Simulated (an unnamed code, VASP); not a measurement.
One calculation of LiBi2I2O2, two programs

```
Li Bi I O
1.0
     4.23705    0.00000    0.00000
     0.00000    4.23705    0.00000
     0.00000    0.00000   10.02223
Li Bi I O
1 2 2 2
Direct
  0.00000 0.00000 0.50000
  0.50000 0.00000 0.89164
  0.00000 0.50000 0.10836
  0.00000 0.50000 0.67761
  0.50000 0.00000 0.32239
  0.50000 0.50000 0.00000
  0.00000 0.00000 0.00000
```

Alike in both runs: functional PBE; k mesh 10 × 10 × 4; occupations gaussian, width 0.1 eV; no spin polarisation.

The unnamed code relaxed the structure, and its values are those at the end. VASP's run is a single point on that final structure, the one shown.

```csv
,VASP,unnamed code
version,VASP 6.6.1,unnamed code
potentials or method,"VASP PAW PBE potentials, release 64 (Li_sv, Bi_d, I, O), cutoff 520 eV","scalar-relativistic, plane waves, PAW"
valence electrons in the cell,59,79
```

VASP gave:

| Quantity | Value |
| --- | --- |
| gap on the k mesh at the Fermi level (eV) | none |
| rms of the force components (eV/Å) | 0.010 |

Q: What did the unnamed code give for the same quantities?

A: gap on the k mesh at the Fermi level (eV): none; rms of the force components (eV/Å): 0.002.

A gap of «none» marks a metal or a gap that the smearing closes. VASP's potentials hold 59 valence electrons a cell and the unnamed code's 79, so a difference there can come from the potentials and not from the codes.

Spin-orbit coupling is off throughout. Noted on VASP's run: the cutoff is short for stress, so the pressure is rough.

Time and hardware:

|  | unnamed code | VASP |
| --- | --- | --- |
| wall time | 249 s | not given |
| run on | 1 thread | 1 core |
| processor | Arm Neoverse V2 | Intel Xeon 8259CL |
| launch command | `dft run input.yaml --threads 1 --pin off --max-ram 2560MiB --backend cpu --events-out ev --progress --plain --runs-dir out` | `mpirun -np 1 vasp_std > vasp.out` |

Each time is that of a single run on a shared host, so it is rough. The unnamed code's time covers its whole relaxation, of 5 steps. The unnamed code was a development build.
